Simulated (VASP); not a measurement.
A run of VASP 6.6.1 is set up as follows.

The input INCAR:

```
SYSTEM = Al14GeN16
PREC = Accurate
ENCUT = 520
EDIFF = 1E-6
ISMEAR = -1
SIGMA = 0.01
LREAL = Auto
LASPH = .TRUE.
NELM = 120
ALGO = Normal
ISIF = 2
LWAVE = .FALSE.
LCHARG = .TRUE.
GGA = PE
LELF = .TRUE.
LVHAR = .TRUE.
NBANDS = 89
NELECT = 138.0
GGA_COMPAT = .FALSE.
```

KPOINTS

```
Automatic mesh
0
Gamma
  1 1 1
  0.25 0.25 0.25
```

POSCAR

```
Al14GeN16
1.0
    6.2595139100      0.0000000600      0.0000000000
   -3.1297570100      5.4208980300      0.0000000000
    0.0000000000      0.0000000000     10.0348065900
Ge N Al
1 16 14
Direct
    0.3328614317      0.1671617830      0.2595656405
    0.3374014892      0.1630491802      0.4384404383
    0.1694754212      0.3301648509      0.1829186226
    0.3363389013      0.1635743699      0.9410074739
    0.1681721180      0.3317566536      0.7197225911
    0.3399961001      0.6829486478      0.4385894198
    0.1649046849      0.8298462663      0.1881652609
    0.3351444143      0.6747763857      0.9411681147
    0.1672376064      0.8327330573      0.6896731828
    0.8168575280      0.1596906908      0.4385602214
    0.6702650145      0.3352385435      0.1881511101
    0.8249937544      0.1646961344      0.9411406105
    0.6671821670      0.3324932419      0.6897140406
    0.8318208451      0.6683516144      0.4400881034
    0.6687777008      0.8310486445      0.1880768686
    0.8321194365      0.6677697920      0.9388122148
    0.6676540323      0.8319772730      0.6919155778
    0.3316100768      0.1682293183      0.7456913029
    0.1671124091      0.3328387621      0.9837715268
    0.3351260263      0.6627754221      0.2603658552
    0.1714632123      0.8316902411      0.4968117676
    0.3311497480      0.6622636988      0.7444119558
    0.1676390776      0.8336858515      0.9980123593
    0.8370585824      0.1647616216      0.2603361586
    0.6686454694      0.3286835410      0.4967783838
    0.8375662828      0.1685964105      0.7444009940
    0.6663466466      0.3324146571      0.9980048853
    0.8312116801      0.6688832607      0.2546565275
    0.6618584434      0.8379095004      0.4969324476
    0.8326754119      0.6670975787      0.7462393951
    0.6655632352      0.8344399646      1.0001459331
```

Potentials or basis: VASP PAW PBE potentials, release 64 (Ge_d, N, Al).

Launch:

```sh
$ cat potpaw_PBE.64/Ge_d/POTCAR potpaw_PBE.64/N/POTCAR potpaw_PBE.64/Al/POTCAR > POTCAR
$ mpirun -np 1 vasp_std > vasp.out
```

(1) Estimate the largest force.

Results:

(1) 0.301 eV/Å.

Caveat: the k points lie up to 0.58 Å⁻¹ apart; the cell carries a net charge on a neutralising background, which shifts energy and pressure.

Cost: the PBE single point behind this (31 atoms in its input) took 6.5 min on one MPI rank of Intel Xeon (Emerald Rapids). The host was shared with other jobs, which can slow a run.
